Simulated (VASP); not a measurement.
**NaHg2: single point with LDA**

The system is NaHg2.

```
Na Hg
1.0
     5.11696   -0.02009    0.00042
    -2.57587    4.38721    0.05828
     0.00027    0.04338    3.25137
Na Hg
1 2
Direct
  0.00337 0.99505 0.07015
  0.33718 0.65376 0.45461
  0.62519 0.30194 0.48453
```

```
Program                : VASP 6.6.1
Task                   : single point
Functional             : LDA
Potentials or basis    : VASP PAW LDA potentials, release 64 (Na_pv, Hg)
Cutoff                 : 520 eV
k mesh                 : 5 × 5 × 6
Occupations            : fermi-dirac, width 0.1 eV
Spin                   : no spin polarisation
Dipole correction      : no
Further INCAR settings : ALGO = Normal; EDIFF = 1e-07; NBANDS = 22
```

The pressure is -2.3 GPa and the largest force is 0.564 eV/Å.

Forces in eV/Å, atoms in the order of the input:
```
Na  -0.105 -0.078 -0.213
Hg  -0.402 -0.156  0.131
Hg   0.507  0.233  0.082
```

Stress tensor (GPa, compression positive):
```
-2.23 -0.63  0.17
-0.63 -1.36 -0.08
 0.17 -0.08 -3.41
```

Levels at points of the mesh, in eV from the Fermi level:
| k point | band 12 | band 13 | band 14 | band 15 | band 16 | band 17 | band 18 | band 19 | band 20 | band 21 |
| --- | --- | --- | --- | --- | --- | --- | --- | --- | --- | --- |
| (0.00, 0.00, 0.00) | -6.85 | -6.52 | -6.33 | -0.31 | 0.82 | 1.45 | 3.17 | 3.76 | 3.97 | 7.42 |
| (0.00, 0.00, 0.50) | -6.70 | -5.93 | -4.01 | -2.20 | 2.57 | 3.45 | 3.94 | 4.25 | 5.77 | 6.03 |

Wall time 29 s on 1 thread of Intel(R) Xeon(R) 6975P-C (Granite Rapids), with other jobs on the host, peak memory 0.23 GiB.

Caveat: spin-orbit coupling is left out, which moves the levels of the heavy elements.
